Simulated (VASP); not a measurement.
Be: electric field gradients with PBE

Be:

```
CELL_PARAMETERS angstrom
0.00000 2.43203 2.43203
2.43203 0.00000 2.43203
2.43203 2.43203 0.00000
ATOMIC_POSITIONS crystal
Be 0.00000 0.00000 0.00000
Be 0.25000 0.25000 0.25000
```

This cell differs from its parent crystal: volume scaled by 0.98.

- Program: VASP 6.6.1
- Task: electric field gradients
- Functional: PBE
- Potentials or basis: VASP PAW PBE potentials, release 64 (Be)
- Cutoff: 520 eV
- k mesh: 13 × 13 × 13
- Occupations: fermi-dirac, width 0.08 eV
- Spin: no spin polarisation
- Dipole correction: no
- Further INCAR settings: ALGO = Normal; EDIFF = 1e-08; NBANDS = 9

- Pressure: 0.9 GPa
- Band gap on the k mesh: zero (band 2 reaches 6.73 eV, above the bottom of band 3 at 0.52 eV)

Levels at points of the mesh, in eV from the Fermi level:
| k point | band 1 | band 2 | band 3 | band 4 | band 5 | band 6 | band 7 |
| --- | --- | --- | --- | --- | --- | --- | --- |
| (0.00, 0.00, 0.00) | -7.35 | 4.85 | 4.85 | 4.85 | 7.41 | 7.41 | 7.41 |

Wall time 44 s on 1 thread of AMD EPYC 7R13, with other jobs on the host, peak memory 0.13 GiB.

Caveat: without QUAD_EFG the Cq values of the log hold for a quadrupole moment of 1 mb, not for the nuclei.
